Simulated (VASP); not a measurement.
A run of VASP 6.6.1:

Contents of INCAR:

```
SYSTEM = ZrSi22O48
PREC     = Accurate       ! precision mode
ENCUT    = 520            ! plane-wave cutoff, eV
EDIFF    = 1E-6           ! SCF threshold, eV
ISMEAR   = -1             ! smearing method
SIGMA    = 0.05           ! smearing width, eV
LREAL    = Auto         
LASPH    = .TRUE.         ! aspherical terms in the spheres
NELM     = 200            ! most SCF steps
ALGO     = Normal         ! electronic algorithm
ISIF     = 2              ! what is computed and relaxed
LWAVE    = .FALSE.        ! write WAVECAR
LCHARG   = .FALSE.        ! write CHGCAR
ISPIN    = 2              ! spin polarisation
MAGMOM   = 0 0 0 0 0 0 0 0 0 0 0 0 0 0 0 0 0 0 0 0 0 0 0.222 0.222 0.222 0 0 0 0 0 0 0.222 0 0 0 0 0 0 0 0.222 0 0 0 0 0 0 0 0.222 0 0 0 0 0 0 0 0 0 0.222 0 0 0 0 0 0 0.222 0.222 0 0 0 0 0 ! initial moments
LORBIT   = 11             ! projections on sites
LMAXMIX  = 4              ! l up to which the mixer works
GGA      = PS             ! functional
NBANDS   = 239            ! bands
ISYM     = -1           
GGA_COMPAT= .FALSE.      
KPAR     = 1
```

The input KPOINTS:

```
explicit points
1
Reciprocal
  0.25000000   0.25000000   0.25000000 1
```

The input POSCAR:

```
ZrSi22O48
1.0
    9.9016390000      0.0000000000      0.0000000000
   -4.9508190000      8.5750710000      0.0000000000
    0.0000000000      0.0000000000     10.8858800000
Si Zr O
22 1 48
Direct
    0.2353230000      0.9976690000      0.6738380000
    0.2326610000      0.4930100000      0.1672320000
    0.2267510000      0.5241910000      0.6748530000
    0.7257810000      0.9950880000      0.1691430000
    0.7387540000      0.9965810000      0.6691210000
    0.7381140000      0.4895280000      0.1578010000
    0.7451560000      0.4918840000      0.6589750000
    0.0017720000      0.2325970000      0.3235980000
    0.0087130000      0.2340110000      0.8303930000
    0.9950650000      0.7348010000      0.3169290000
    0.9855250000      0.7306880000      0.8347920000
    0.5270980000      0.2269260000      0.3257700000
    0.5086120000      0.2337990000      0.8281920000
    0.4894500000      0.7312750000      0.3372220000
    0.4813760000      0.7601160000      0.8497870000
    0.2753650000      0.2594220000      0.9972420000
    0.2536910000      0.7801620000      0.0187160000
    0.2541880000      0.7700240000      0.4960100000
    0.7727830000      0.2624820000      0.9965830000
    0.7821810000      0.2591920000      0.4958800000
    0.7398830000      0.7535010000      0.0022500000
    0.7642310000      0.7602860000      0.4930850000
    0.2949820000      0.2930200000      0.4982080000
    0.2255210000      0.1218320000      0.1039480000
    0.2078260000      0.1358550000      0.6256160000
    0.2192160000      0.6326630000      0.1037560000
    0.1784650000      0.6382500000      0.6038880000
    0.7031550000      0.1294900000      0.1031640000
    0.7126150000      0.1286250000      0.6036030000
    0.6984100000      0.6173370000      0.1027800000
    0.7213770000      0.6264200000      0.5960050000
    0.3651280000      0.0597550000      0.3006590000
    0.3715530000      0.0664660000      0.7783090000
    0.3562360000      0.5642080000      0.2811300000
    0.3296600000      0.6079230000      0.7959170000
    0.8572890000      0.0701770000      0.2754200000
    0.8771940000      0.0717490000      0.7702670000
    0.8573610000      0.5613280000      0.2739130000
    0.8718240000      0.5631830000      0.7701500000
    0.4880090000      0.3109740000      0.4373470000
    0.4396210000      0.3003980000      0.9331260000
    0.4164120000      0.7889770000      0.4444690000
    0.4197310000      0.8427720000      0.9475320000
    0.9498420000      0.2898080000      0.4465590000
    0.9341860000      0.2843700000      0.9416350000
    0.9229110000      0.8030550000      0.4182060000
    0.8834500000      0.7829590000      0.9155720000
    0.1471420000      0.2127020000      0.3635630000
    0.1455210000      0.2088350000      0.8890950000
    0.1326420000      0.7187870000      0.3823700000
    0.1132630000      0.7205910000      0.9204070000
    0.6669570000      0.2005370000      0.3768440000
    0.6454120000      0.2100140000      0.8866170000
    0.6217430000      0.6998530000      0.3954470000
    0.5855540000      0.6995010000      0.9188480000
    0.0605130000      0.3663130000      0.2172310000
    0.0734040000      0.3668100000      0.7236930000
    0.0419910000      0.8293820000      0.1841500000
    0.0738020000      0.8589740000      0.7283300000
    0.5791050000      0.3385980000      0.2059250000
    0.5780220000      0.3592390000      0.7155090000
    0.5625040000      0.8622500000      0.2292940000
    0.5775620000      0.8765040000      0.7378810000
    0.2949590000      0.4117600000      0.0698730000
    0.3238130000      0.4811440000      0.5785790000
    0.2685110000      0.9240360000      0.1097920000
    0.2914020000      0.9343560000      0.5573590000
    0.8112500000      0.4304380000      0.0515040000
    0.8064150000      0.4199400000      0.5540030000
    0.7854180000      0.9171330000      0.0678620000
    0.7879730000      0.9141250000      0.5636650000
```

Potentials or basis: VASP PAW PBE potentials, release 64 (Si, Zr_sv, O).

Launch:

```bash
$ cat potpaw_PBE.64/Si/POTCAR potpaw_PBE.64/Zr_sv/POTCAR potpaw_PBE.64/O/POTCAR > POTCAR
$ mpirun -np 4 vasp_std > vasp.out
```

Hardware: 4 MPI ranks on Intel(R) Xeon(R) 6975P-C (Granite Rapids) (shared host).

How long does it take, and how much memory?

Run time: 22 min on 4 MPI ranks on Intel(R) Xeon(R) 6975P-C (Granite Rapids), with other jobs on the host, peak memory 0.61 GiB a rank. Counts: scf iterations 70, k points 1.
